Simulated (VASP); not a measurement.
A run of VASP 6.6.1 is set up as follows.

Contents of INCAR:

```
SYSTEM = LaB6
PREC = Accurate ; ENCUT = 500
EDIFF = 1E-6 ; ISMEAR = 0
SIGMA = 0.2 ; LREAL = .False.
LASPH = .True. ; NELM = 200
ALGO = Normal ; ISIF = 2
LWAVE = .False. ; LCHARG = .False.
GGA = PE ; NBANDS = 24
GGA_COMPAT = .False. ; LMAXMIX = 6
```

KPOINTS

```
regular mesh
0
Gamma
  4 4 4
  0 0 0
```

The input POSCAR:

```
LaB6
1.0
    0.0000000000      3.8980685338      3.8980685338
    3.8980685338      0.0000000000      3.8980685338
    3.8980685338      3.8980685338      0.0000000000
La B
1 6
Direct
    0.5000000000      0.5000000000      0.5000000000
    0.8440028872      0.1559971128      0.1559971128
    0.1559971128      0.8440028872      0.8440028872
    0.1559971128      0.8440028872      0.1559971128
    0.8440028872      0.1559971128      0.8440028872
    0.1559971128      0.1559971128      0.8440028872
    0.8440028872      0.8440028872      0.1559971128
```

Potentials or basis: VASP PAW PBE potentials, release 64 (La, B).

Run with:

```bash
$ cat potpaw_PBE.64/La/POTCAR potpaw_PBE.64/B/POTCAR > POTCAR
$ mpirun -np 1 vasp_std > vasp.out
```

Task: Estimate the band gap on the k mesh.

Result: Zero (an odd number of electrons rules out a gap without spin polarisation).

Task: Estimate the largest force.

Result: 0.034 eV/Å.

Task: Estimate the pressure.

Result: 0.4 GPa.

Forces on the atoms (eV/Å):
```
La   0.000  0.000  0.000
B    0.034  0.000  0.000
B   -0.034  0.000  0.000
B    0.000  0.034  0.000
B    0.000 -0.034  0.000
B    0.000  0.000  0.034
B    0.000  0.000 -0.034
```

Caveat: spin-orbit coupling is left out, which moves the levels of the heavy elements; an odd number of electrons without spin polarisation forces a metal; a magnetic or distorted state may lie lower.

The PBE single point behind this (7 atoms in its input) took 36 s on one MPI rank of Intel Xeon 8481C. The host was shared with other jobs.
